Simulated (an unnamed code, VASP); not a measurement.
## KF in VASP and in the unnamed code

The input POSCAR:

```
KF
1.0
    0.0000000000      2.6028664903      2.7605899412
    2.6028664903      0.0000000000      2.7605899412
    2.6028664903      2.6028664903      0.0000000000
K F
1 1
Direct
    0.0000000000      0.0000000000      0.0000000000
    0.5000000000      0.5000000000      0.5000000000
```

The input INCAR.step1:

```
PREC     = Accurate       # precision mode
ENCUT    = 520            # plane-wave cutoff, eV
ISMEAR   = -1             # smearing method
SIGMA    = 0.02           # smearing width, eV
LREAL    = F              # projectors in reciprocal space
LASPH    = T              # aspherical terms in the spheres
NELM     = 100            # most SCF steps
NBANDS   = 15             # bands
GGA      = PE             # functional
ALGO     = Normal         # electronic algorithm
EDIFF    = 1E-4           # SCF threshold, eV
LWAVE    = T              # write WAVECAR
LCHARG   = F              # write CHGCAR
```

Contents of INCAR.step2:

```
PREC     = Accurate       # precision mode
ENCUT    = 520            # plane-wave cutoff, eV
EDIFF    = 1E-8           # SCF threshold, eV
ISMEAR   = -1             # smearing method
SIGMA    = 0.02           # smearing width, eV
LREAL    = F              # projectors in reciprocal space
LASPH    = T              # aspherical terms in the spheres
NELM     = 100            # most SCF steps
ALGO     = Normal         # electronic algorithm
ISIF     = 2              # what is computed and relaxed
LWAVE    = F              # write WAVECAR
LCHARG   = F              # write CHGCAR
METAGGA  = R2SCAN         # meta-GGA
LMIXTAU  = T            
LEFG     = T            
NBANDS   = 15             # bands
ISTART   = 1
```

Contents of KPOINTS:

```
Automatic mesh
0
Gamma
  9 9 9
```

Input for the unnamed code:

```yaml
crystal:
  lattice:
    - [0.0, 2.6028664903, 2.7605899412]
    - [2.6028664903, 0.0, 2.7605899412]
    - [2.6028664903, 2.6028664903, 0.0]
  atoms:
    - { symbol: K, position: [0.0, 0.0, 0.0] }
    - { symbol: F, position: [0.5, 0.5, 0.5] }
kpoints:
  mp_grid: { grid: [9, 9, 9] }
scf:
  occupations: { method: fermi_dirac, width: 0.02 }
hamiltonian:
  xc: r2scan
  pseudopotentials: { kind: all_electron, datasets: crystal }
output:
  forces: true
  stress: true
  eigenvalues: true
  efg: { contact_densities: true }
```

Change from the starting cell: z stretched by +4 % at fixed volume, crystal datasets.

Alike in both runs: task electric field gradients; functional r2SCAN; k mesh 9 × 9 × 9; occupations fermi-dirac, width 0.02 eV; no spin polarisation.

|  | VASP | unnamed code |
| --- | --- | --- |
| version | VASP 6.6.1 | unnamed code |
| potentials or method | VASP PAW PBE potentials, release 64 (K_sv, F), cutoff 520 eV | all-electron PAW with datasets made for the crystal, scalar-relativistic |

VASP gave:

| Item | Value |
| --- | --- |
| gap on the k mesh at the Fermi level (eV) | 6.88 |
| pressure (GPa) | 0.5 |
| traceless stress, the component that is largest in VASP (GPa) | -2.38 |
| size of Vzz on the site where it differs most (V/Å²) | 15.9 |

Which values does the unnamed code return?

gap on the k mesh at the Fermi level (eV): 6.89; pressure (GPa): 0.5; traceless stress, the component that is largest in VASP (GPa): -2.30; size of Vzz on the site where it differs most (V/Å²): 16.3.

VASP's potentials were made for PBE, not for r2SCAN. The unnamed code ran all-electron here, and VASP with PAW potentials.
